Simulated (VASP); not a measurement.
# ZnS in VASP: further runs, part 3 of 3

VASP 6.6.1.

## 5. Electric field gradients, PBE (equal xy, yz and zx shear strains of +1 %)

The input, INCAR:

```
SYSTEM = ZnS
PREC = Accurate
ENCUT = 400
EDIFF = 1E-8
ISMEAR = -1
SIGMA = 0.03
LREAL = .FALSE.
LASPH = .TRUE.
NELM = 120
ALGO = Normal
ISIF = 2
LWAVE = .FALSE.
LCHARG = .FALSE.
GGA = PE
LEFG = .TRUE.
NBANDS = 26
GGA_COMPAT = .FALSE.
```

The input, KPOINTS:

```
regular mesh
0
G
  8 8 5
  0 0 0
```

The input, POSCAR:

```
ZnS
1.0
    3.8109987816      0.0190549939      0.0190549939
   -1.8889972820      3.2908942616      0.0069746118
    0.0311700000      0.0311700000      6.2340000000
Zn S
2 2
Direct
    0.3333333333      0.6666666667      0.0000000000
    0.6666666667      0.3333333333      0.5000000000
    0.3333333333      0.6666666667      0.3850000000
    0.6666666667      0.3333333333      0.8850000000
```

Potentials or basis: VASP PAW PBE potentials, release 64 (Zn, S).

Command:

```bash
cat potpaw_PBE.64/Zn/POTCAR potpaw_PBE.64/S/POTCAR > POTCAR
mpirun -np 1 vasp_std > vasp.out
```

OUTCAR:

```text
SYSTEM = ZnS
   PREC = Accurate
   ENCUT = 400
   EDIFF = 1E-8
   ISMEAR = -1
   LREAL = .FALSE.
   LASPH = .TRUE.
   NELM = 120
   ISIF = 2
   GGA = PE

 ion  position               nearest neighbor table
   1  0.333  0.667  0.000-   4 2.30   4 2.31   4 2.33   3 2.40
   2  0.667  0.333  0.500-   3 2.31   3 2.31   3 2.32   4 2.40
   3  0.333  0.667  0.385-   2 2.31   2 2.31   2 2.32   1 2.40
   4  0.667  0.333  0.885-   1 2.30   1 2.31   1 2.33   2 2.40

  LATTYP: Found a triclinic cell.
 ALAT       =     3.8276012565
 B/A-ratio  =     0.9913558883
 C/A-ratio  =     1.6287370158
 COS(alpha) =     0.0036852528
 COS(beta)  =     0.0136346634
 COS(gamma) =     0.5000188430

  Lattice vectors:

 A1 = (   1.9220014996,   3.3099492555,   0.0260296057)
 A2 = (  -1.8889972820,   3.2908942616,   0.0069746118)
 A3 = (   0.0311700000,   0.0311700000,   6.2340000000)

Analysis of symmetry for initial positions (statically):
=====================================================================
 Subroutine PRICEL returns:
 Original cell was already a primitive cell.

 Routine SETGRP: Setting up the symmetry group for a
 triclinic supercell.

 Subroutine GETGRP returns: Found  1 space group operations
 (whereof  1 operations were pure point group operations)
 out of a pool of  2 trial point group operations.

The static configuration has the point symmetry C_1 .

Analysis of symmetry for dynamics (positions and initial velocities):
=====================================================================
 Subroutine PRICEL returns:
 Original cell was already a primitive cell.

 Routine SETGRP: Setting up the symmetry group for a
 triclinic supercell.

 Subroutine GETGRP returns: Found  1 space group operations
 (whereof  1 operations were pure point group operations)
 out of a pool of  2 trial point group operations.

The dynamic configuration has the point symmetry C_1 .

 Subroutine INISYM returns: Found  1 space group operations
 (whereof  1 operations are pure point group operations),
 and found     1 'primitive' translations

----------------------------------------------------------------------------------------

                                     Primitive cell

  volume of cell :      78.4048

  direct lattice vectors                    reciprocal lattice vectors
     3.810998782  0.019054994  0.019054994     0.261657712  0.150197797 -0.002059278
    -1.888997282  3.290894262  0.006974612    -0.001507496  0.303006654 -0.001507496
     0.031170000  0.031170000  6.234000000    -0.000798103 -0.000798103  0.160418632

  length of vectors
     3.811094055  3.794515044  6.234155848     0.301709094  0.303014154  0.160422603

  position of ions in fractional coordinates (direct lattice)
     0.333333333  0.666666667  0.000000000
     0.666666667  0.333333333  0.500000000
     0.333333333  0.666666667  0.385000000
     0.666666667  0.333333333  0.885000000

  ion indices of the primitive-cell ions
   primitive index   ion index
                 1           1
[... 83 lines left out ...]
   POTIM  = 0.5000    time-step for ionic-motion
   TEBEG  =    0.0;   TEEND  =   0.0 temperature during run
   PSTRESS=    0.0 pullay stress
   NELECT =      36.0000    total number of electrons
   NUPDOWN=      -1.0000    fix difference up-down
   EMIN   =  10.00;   EMAX   =-10.00  energy-range for DOS
   EFERMI =   0.00;   METHOD = LEGACY
   ISMEAR =    -1;   SIGMA  =   0.03  broadening in eV -4-tet -1-fermi 0-gaus
   EFERMI_NEDOS =   21; number of points for ismear=-14 and -15
   IALGO  =     38    algorithm
   IMIX   =      4    mixing-type and parameters
     AMIX     =   0.40;   BMIX     =  1.00
     AMIX_MAG =   1.60;   BMIX_MAG =  1.00
  volume/ion in A,a.u.               =      19.60       132.28
  Fermi-wavevector in a.u.,A,eV,Ry     =   1.262975  2.386677 21.702738  1.595106
  Thomas-Fermi vector in A             =   2.396356
   LORBIT       =      0    0 simple, 1 ext, 2 COOP (PROOUT), +10 PAW based schemes
   GGA     = PE    functional components
   LHFCALC =     F    Hartree Fock is set to
   AEXX    =    0.0000 exact exchange contribution
   IVDW    =     0    specifies the selected vdW correction
   LEPSILON=     F    determine dielectric tensor
   LRPA    =     F    only Hartree local field effects (RPA)
 non-spin polarized calculation
  energy-cutoff  :      400.00
  volume of cell :       78.40
 maximum number of plane-waves:      1443
 NGX is ok and might be reduce to    28

 number of electron      35.9999959 magnetization

 Free energy of the ion-electron system (eV)
  ---------------------------------------------------
  ext. energy  EPLUGINS =         0.00000000
  ---------------------------------------------------
  free energy    TOTEN  =       -13.64743375 eV

  energy without entropy =      -13.64743375  energy(sigma->0) =      -13.64743375

 E-fermi :   2.7908     XC(G=0):  -9.6519

 val. band max:        2.1798663516   @ k =   0.0000   0.0000   0.0000
 cond. band min:       4.4140277431   @ k =   0.0000   0.0000   0.0000
 fundamental gap:      2.2341613915
 Fermi energy:         2.7908141144

 k-point     1 :       0.0000    0.0000    0.0000
  band No.  band energies     occupation
      1     -11.0311      2.00000
      2     -10.1075      2.00000
      3      -4.2047      2.00000
      4      -4.2019      2.00000
      5      -4.1408      2.00000
      6      -4.1382      2.00000
[... 685 lines left out ...]
     25      11.8328      0.00000
     26      12.0957      0.00000

 [... further k-points ...]
[... 5 lines left out ...]
  --------------------------------------------------------------------------------------
  -------------------------------------------------------------------------------------
  Total        1.4519473      1.4498598      0.4383432     -0.2902166     -0.1769773     -0.1770391
  in kB       29.6700892     29.6274315      8.9574063     -5.9304854     -3.6164750     -3.6177380
  external PRESSURE =      22.7516424 kB  Pullay stress =       0.0000000 kB

 VOLUME and BASIS-vectors are now :
 -----------------------------------------------------------------------------
  energy-cutoff  :      400.00
  volume of cell :       78.40
      direct lattice vectors                 reciprocal lattice vectors
     3.810998782  0.019054994  0.019054994     0.261657712  0.150197797 -0.002059278
    -1.888997282  3.290894262  0.006974612    -0.001507496  0.303006654 -0.001507496
     0.031170000  0.031170000  6.234000000    -0.000798103 -0.000798103  0.160418632

 POSITION                                       TOTAL-FORCE (eV/Angst)
 -----------------------------------------------------------------------------------
      0.01100      2.20028      0.01100        -0.095655     -0.037243      0.324145
      1.92659      1.12525      3.13203         0.019149     -0.039175      0.322455
      0.02300      2.21228      2.41109        -0.033486      0.039236     -0.321908
      1.93859      1.13725      5.53212         0.109993      0.037182     -0.324691
 -----------------------------------------------------------------------------------
    total drift:                                0.000009      0.000003      0.000169

  FREE ENERGIE OF THE ION-ELECTRON SYSTEM (eV)
  ---------------------------------------------------
  free  energy   TOTEN  =       -13.6474337527 eV

  energy  without entropy=      -13.6474337527  energy(sigma->0) =      -13.64743375

 Electric field gradients (V/A^2)
---------------------------------------------------------------------
 ion       V_xx      V_yy      V_zz      V_xy      V_xz      V_yz
---------------------------------------------------------------------
   1      -7.670   -11.667    19.337     3.724     1.943    -0.052
   2     -11.665    -7.632    19.297    -0.291    -2.025    -0.030
   3       3.049     2.672    -5.720     1.851     2.133     1.646
   4       2.695     3.004    -5.699     1.508     1.154     1.640
---------------------------------------------------------------------

 Electric field gradients after diagonalization (V/A^2)
 (convention: |V_zz| > |V_xx| > |V_yy|)
----------------------------------------------------------------------
 ion       V_xx      V_yy      V_zz     asymmetry (V_yy - V_xx)/ V_zz
----------------------------------------------------------------------
   1     -13.928    -5.550    19.478       0.430
   2     -11.817    -7.612    19.429       0.216
   3       5.372     1.004    -6.376       0.685
   4       4.746     1.340    -6.086       0.560
----------------------------------------------------------------------

           NMR quadrupolar parameters

 Cq : quadrupolar parameter    Cq=e*Q*V_zz/h
 eta: asymmetry parameters     (V_yy - V_xx)/ V_zz
 Q  : nuclear electric quadrupole moment in mb (millibarn)
----------------------------------------------------------------------
 ion       Cq(MHz)       eta       Q (mb)
----------------------------------------------------------------------
   1       0.047       0.430       1.000
   2       0.047       0.216       1.000
   3      -0.015       0.685       1.000
   4      -0.015       0.560       1.000
----------------------------------------------------------------------
```

stdout:

```text
POSCAR found type information on POSCAR ZnS
 POSCAR found :  2 types and       4 ions
 scaLAPACK will be used
 LDA part: xc-table for (Slater+PW92), standard interpolation
 POSCAR, INCAR and KPOINTS ok, starting setup
 FFT: planning ... GRIDC
 FFT: planning ... GRID_SOFT
 FFT: planning ... GRID
 WAVECAR not read
 entering main loop
ion   1
     0.0000468     0.1035796    -0.0120493     0.8092706     0.0504627     0.0638794
     0.0000645     0.1035796    -0.0120493     0.8092705     0.0504627     0.0638794
     0.0000888     0.1035796    -0.0120493     0.8092705     0.0504627     0.0638794
     0.0001223     0.1035796    -0.0120493     0.8092704     0.0504627     0.0638794

     0.0000468    -3.4987888     0.0257848   -15.7181107    -1.8417554    -1.8699016
     0.0000645    -3.4987200     0.0257836   -15.7177498    -1.8417193    -1.8698642
     0.0000888    -3.4986071     0.0257816   -15.7171547    -1.8416600    -1.8698027
     0.0001223    -3.4984226     0.0257778   -15.7161782    -1.8415632    -1.8697018
[... 23 lines left out ...]
ion   4
     0.0000369    -0.1285605    -0.0990324     0.1092978    -0.0898476    -0.0111229
     0.0000508    -0.1285605    -0.0990324     0.1092978    -0.0898476    -0.0111229
     0.0000700    -0.1285605    -0.0990324     0.1092977    -0.0898476    -0.0111229
     0.0000964    -0.1285605    -0.0990324     0.1092977    -0.0898476    -0.0111229

     0.0000369    -1.4384137    -1.5309529     4.4832426    -1.0954682     0.1281494
     0.0000508    -1.4384113    -1.5309503     4.4832344    -1.0954664     0.1281491
     0.0000700    -1.4384073    -1.5309459     4.4832207    -1.0954633     0.1281486
     0.0000964    -1.4384007    -1.5309386     4.4831981    -1.0954582     0.1281479
```

Run time: 4.6 min. Hardware: 1 thread of Oxide Virtual Turin-like, shared host; peak memory 0.28 GiB.

What came out:

- Free energy: -13.6474 eV
- Pressure: 2.3 GPa
- Largest force: 0.345 eV/Å
- Band gap on the k mesh: 2.23 eV
- Largest electric field gradient by atom: Zn +19.5, +19.4; S -6.4, -6.1 V/Å²

Forces on the atoms (eV/Å):
```
Zn  -0.096 -0.037  0.324
Zn   0.019 -0.039  0.322
S   -0.033  0.039 -0.322
S    0.110  0.037 -0.325
```

Stress tensor (GPa, compression positive):
```
 2.97 -0.59 -0.36
-0.59  2.96 -0.36
-0.36 -0.36  0.90
```

Electric field gradients, principal values (V/Å²):
| atom | least | middle | greatest (by size) |
| --- | --- | --- | --- |
| 1 Zn | -5.550 | -13.928 | 19.478 |
| 2 Zn | -7.612 | -11.817 | 19.429 |
| 3 S | 1.004 | 5.372 | -6.376 |
| 4 S | 1.340 | 4.746 | -6.086 |

Caveat: the cell differs from its parent crystal (equal xy, yz and zx shear strains of +1 %); without QUAD_EFG the Cq values of the log hold for a quadrupole moment of 1 mb, not for the nuclei.

## 6. Electric field gradients, PBE (equal xy, yz and zx shear strains of +1 %)

The input, INCAR:

```
PREC     = Accurate       # precision mode
ENCUT    = 400            # plane-wave cutoff, eV
EDIFF    = 1E-8           # SCF threshold, eV
ISMEAR   = -1             # smearing method
SIGMA    = 0.03           # smearing width, eV
LREAL    = F              # projectors in reciprocal space
LASPH    = T              # aspherical terms in the spheres
NELM     = 120            # most SCF steps
ALGO     = Normal         # electronic algorithm
ISIF     = 2              # what is computed and relaxed
LWAVE    = F              # write WAVECAR
LCHARG   = F              # write CHGCAR
GGA      = PE             # functional
LEFG     = T            
NBANDS   = 26             # bands
GGA_COMPAT= F
```

The input, KPOINTS:

```
regular mesh
0
Gamma
  8 8 5
```

POSCAR is that of step 5.

Potentials or basis: VASP PAW PBE potentials, release 64 (Zn, S).

Command:

```bash
cat potpaw_PBE.64/Zn/POTCAR potpaw_PBE.64/S/POTCAR > POTCAR
mpirun -np 1 vasp_std > vasp.out
```

OUTCAR:

```text
PREC = Accurate
   ENCUT = 400
   EDIFF = 1E-8
   ISMEAR = -1
   LREAL = F
   LASPH = T
   NELM = 120
   ISIF = 2
   GGA = PE

 ion  position               nearest neighbor table
   1  0.333  0.667  0.000-   4 2.30   4 2.31   4 2.33   3 2.40
   2  0.667  0.333  0.500-   3 2.31   3 2.31   3 2.32   4 2.40
   3  0.333  0.667  0.385-   2 2.31   2 2.31   2 2.32   1 2.40
   4  0.667  0.333  0.885-   1 2.30   1 2.31   1 2.33   2 2.40

  LATTYP: Found a triclinic cell.
 ALAT       =     3.8276012565
 B/A-ratio  =     0.9913558883
 C/A-ratio  =     1.6287370158
 COS(alpha) =     0.0036852528
 COS(beta)  =     0.0136346634
 COS(gamma) =     0.5000188430

  Lattice vectors:

 A1 = (   1.9220014996,   3.3099492555,   0.0260296057)
 A2 = (  -1.8889972820,   3.2908942616,   0.0069746118)
[... 903 lines left out ...]

 POSITION                                       TOTAL-FORCE (eV/Angst)
 -----------------------------------------------------------------------------------
      0.01100      2.20028      0.01100        -0.095655     -0.037243      0.324145
      1.92659      1.12525      3.13203         0.019149     -0.039175      0.322455
      0.02300      2.21228      2.41109        -0.033486      0.039236     -0.321908
      1.93859      1.13725      5.53212         0.109993      0.037182     -0.324691
 -----------------------------------------------------------------------------------
    total drift:                                0.000009      0.000003      0.000169

  FREE ENERGIE OF THE ION-ELECTRON SYSTEM (eV)
  ---------------------------------------------------
  free  energy   TOTEN  =       -13.6474337527 eV

  energy  without entropy=      -13.6474337527  energy(sigma->0) =      -13.64743375

 Electric field gradients (V/A^2)
---------------------------------------------------------------------
 ion       V_xx      V_yy      V_zz      V_xy      V_xz      V_yz
---------------------------------------------------------------------
   1      -7.670   -11.667    19.337     3.724     1.943    -0.052
   2     -11.665    -7.632    19.297    -0.291    -2.025    -0.030
   3       3.049     2.672    -5.720     1.851     2.133     1.646
   4       2.695     3.004    -5.699     1.508     1.154     1.640
---------------------------------------------------------------------

 Electric field gradients after diagonalization (V/A^2)
 (convention: |V_zz| > |V_xx| > |V_yy|)
----------------------------------------------------------------------
 ion       V_xx      V_yy      V_zz     asymmetry (V_yy - V_xx)/ V_zz
----------------------------------------------------------------------
   1     -13.928    -5.550    19.478       0.430
   2     -11.817    -7.612    19.429       0.216
   3       5.372     1.004    -6.376       0.685
   4       4.746     1.340    -6.086       0.560
----------------------------------------------------------------------

           NMR quadrupolar parameters

 Cq : quadrupolar parameter    Cq=e*Q*V_zz/h
 eta: asymmetry parameters     (V_yy - V_xx)/ V_zz
 Q  : nuclear electric quadrupole moment in mb (millibarn)
----------------------------------------------------------------------
 ion       Cq(MHz)       eta       Q (mb)
----------------------------------------------------------------------
   1       0.047       0.430       1.000
   2       0.047       0.216       1.000
   3      -0.015       0.685       1.000
   4      -0.015       0.560       1.000
----------------------------------------------------------------------
```

Run time: 5.1 min. Hardware: 1 thread of Oxide Virtual Turin-like, shared host; peak memory 0.27 GiB.

Results:

```yaml
Free_energy: -13.6474 eV
Pressure: 2.3 GPa
Largest_force: 0.345 eV/Å
Band_gap_on_the_k_mesh: 2.23 eV
Largest_electric_field_gradient_by_atom: Zn +19.5, +19.4; S -6.4, -6.1 V/Å²
```

Forces on the atoms (eV/Å):
```
Zn  -0.096 -0.037  0.324
Zn   0.019 -0.039  0.322
S   -0.033  0.039 -0.322
S    0.110  0.037 -0.325
```

Stress tensor (GPa, compression positive):
```
 2.97 -0.59 -0.36
-0.59  2.96 -0.36
-0.36 -0.36  0.90
```

Electric field gradients, principal values (V/Å²):
```csv
atom,least,middle,greatest (by size)
1 Zn,-5.550,-13.928,19.478
2 Zn,-7.612,-11.817,19.429
3 S,1.004,5.372,-6.376
4 S,1.340,4.746,-6.086
```

Caveat: the cell differs from its parent crystal (equal xy, yz and zx shear strains of +1 %); without QUAD_EFG the Cq values of the log hold for a quadrupole moment of 1 mb, not for the nuclei.

## 7. Overview

```tsv
cell	gap on the mesh (eV)	pressure (GPa)	largest force (eV/Å)
a = 3.811, b = 3.811, c = 6.172 Å, angles 90.0, 90.0, 120.0°, 4 atoms	2.28	3.0	0.28
a = 3.811, b = 3.811, c = 6.359 Å, angles 90.0, 90.0, 120.0°, 4 atoms	2.14	1.0	0.38
a = 3.811, b = 3.795, c = 6.234 Å, angles 89.8, 89.4, 119.6°, 4 atoms	2.23	2.3	0.34
```

Alike in all rows: task electric field gradients; level PBE; potentials or basis VASP PAW PBE potentials, release 64 (Zn, S); no spin polarisation; k mesh 8 × 8 × 5; cutoff (eV) 400; smearing fermi-dirac 0.03 eV.

Caveats: the cell stands under pressure (at least some runs).

Absolute energies hang on the potentials; compare differences alone.
